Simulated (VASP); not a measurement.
Write the native input for VASP 6.6.1 that does the following.

```
Task                   : relaxation of cell and atoms
Functional             : PBE
Potentials or basis    : VASP PAW PBE potentials, release 64 (Rb_sv, Nb_sv, Te)
Cutoff                 : 600 eV
k mesh                 : 12 × 12 × 4
Occupations            : gaussian, width 0.02 eV
Spin                   : no spin polarisation
Dipole correction      : no
Further INCAR settings : ALGO = Normal; EDIFF = 1e-06; IBRION = 2; EDIFFG = -0.01; NSW = 100; ISIF = 3
```

The structure of RbNbTe2 lies in POSCAR:

```
RbNbTe2
1.0
    3.8931243000      0.0000000000      0.0000000000
   -1.9465622000      3.3715446000      0.0000000000
    0.0000000000      0.0000000000      9.1156520000
Rb Nb Te
1 1 2
Direct
    0.0000000000      0.0000000000      0.5000000000
    0.0000000000      0.0000000000      0.0000000000
    0.3333333000      0.6666667000      0.1909820000
    0.3333333000      0.6666667000      0.8090180000
```

The input as run:

INCAR

```
SYSTEM = RbNbTe2
PREC     = Accurate       ! precision mode
ENCUT    = 600            ! plane-wave cutoff, eV
EDIFF    = 1E-6           ! SCF threshold, eV
ISMEAR   = 0              ! smearing method
SIGMA    = 0.02           ! smearing width, eV
LREAL    = .FALSE.        ! projectors in reciprocal space
LASPH    = .TRUE.         ! aspherical terms in the spheres
NELM     = 80             ! most SCF steps
ALGO     = Normal         ! electronic algorithm
ISIF     = 3              ! what is computed and relaxed
LWAVE    = .FALSE.        ! write WAVECAR
LCHARG   = .FALSE.        ! write CHGCAR
GGA      = PE             ! functional
IBRION   = 2              ! ionic algorithm
NSW      = 100            ! ionic steps
EDIFFG   = -0.01          ! ionic threshold
```

KPOINTS

```
Automatic mesh
0
G
  12 12 4
  0 0 0
```

Potentials or basis: VASP PAW PBE potentials, release 64 (Rb_sv, Nb_sv, Te).

Run with:

```bash
$ cat potpaw_PBE.64/Rb_sv/POTCAR potpaw_PBE.64/Nb_sv/POTCAR potpaw_PBE.64/Te/POTCAR > POTCAR
$ mpirun -np 1 vasp_std > vasp.out
```

It gave:

```yaml
Relaxed_volume: 29.89 Å³/atom
Relaxed_cell: a = 3.892 Å, b = 3.892 Å, c = 9.114 Å, α = 90.00°, β = 90.00°, γ = 120.00°
Space_group_after_relaxing_to_0.1_Å: P-6m2 (No. 187)
Energy_gained_by_relaxing: 0.0 meV/atom
Ionic_steps: 3
Pressure_after_relaxing: 0.0 GPa
Largest_force_after_relaxing: 0.004 eV/Å
Band_gap_on_the_k_mesh: 0.60 eV (least direct gap 0.76 eV)
```

Caveat: spin-orbit coupling is left out, which moves the levels of the heavy elements.

Wall time 8.8 min on 1 thread of Intel Xeon 8259CL, with other jobs on the host, peak memory 0.43 GiB.
